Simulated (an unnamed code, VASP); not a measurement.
P in VASP and in the unnamed code

File INCAR:

```
SYSTEM = P
ALGO     = Normal         ! electronic algorithm
EDIFF    = 1E-6           ! SCF threshold, eV
ENCUT    = 520            ! plane-wave cutoff, eV
GGA      = PE             ! functional
ISIF     = 2              ! what is computed and relaxed
ISMEAR   = -1             ! smearing method
LASPH    = .True.         ! aspherical terms in the spheres
LCHARG   = .False.        ! write CHGCAR
LREAL    = .False.        ! projectors in reciprocal space
LWAVE    = .False.        ! write WAVECAR
NBANDS   = 18             ! bands
NELM     = 60             ! most SCF steps
PREC     = Accurate       ! precision mode
SIGMA    = 0.05           ! smearing width, eV
```

Contents of KPOINTS:

```
k-points
0
Gamma
  9 9 7
  0 0 0
```

The input POSCAR:

```
P
1.0
    1.6601582724     -5.6150920368      0.0000000000
    1.6601582724      5.6150920368      0.0000000000
    0.0000000000      0.0000000000      4.5441911093
P
4
Direct
    0.0944674488      0.9055325512      0.9141610962
    0.5944674488      0.4055325512      0.5858389038
    0.9055325512      0.0944674488      0.0858389038
    0.4055325512      0.5944674488      0.4141610962
```

Input for the unnamed code:

```yaml
crystal:
  lattice:
    - [1.6601582724, -5.6150920368, 0.0]
    - [1.6601582724, 5.6150920368, 0.0]
    - [0.0, 0.0, 4.5441911093]
  atoms:
    - { symbol: P, position: [0.0944674488, 0.9055325512, 0.9141610962] }
    - { symbol: P, position: [0.5944674488, 0.4055325512, 0.5858389038] }
    - { symbol: P, position: [0.9055325512, 0.0944674488, 0.0858389038] }
    - { symbol: P, position: [0.4055325512, 0.5944674488, 0.4141610962] }
hamiltonian:
  xc: pbe
  pseudopotentials:
    kind: paw
    paw:
      P: "pseudopotentials/P.paw"
basis:
  ecutwfc: 420
  fft_grid_basis: typed
kpoints:
  mp_grid: { grid: [9, 9, 7], shift: [0, 0, 0] }
magnetization:
  spin_polarized: false
scf:
  occupations: { method: fermi_dirac, width: 0.05 }
output:
  stress: true
```

Alike in both runs: task single point; functional PBE; k mesh 9 × 9 × 7; occupations fermi-dirac, width 0.05 eV; no spin polarisation.

|  | VASP | unnamed code |
| --- | --- | --- |
| version | VASP 6.6.1 | unnamed code |
| potentials or method | VASP PAW PBE potentials, release 64 (P) | plane waves (420 eV) with PAW, scalar-relativistic |
| plane-wave cutoff (eV) | 520 | 420 |
| valence electrons in the cell | 20 | 20 |

The unnamed code gave:

* pressure (GPa): -0.1
* traceless stress, the component that is largest in VASP (GPa): -0.34

Problem. Estimate VASP's values.

Solution. Pressure (GPa): -0.4; traceless stress, the component that is largest in VASP (GPa): -0.33.
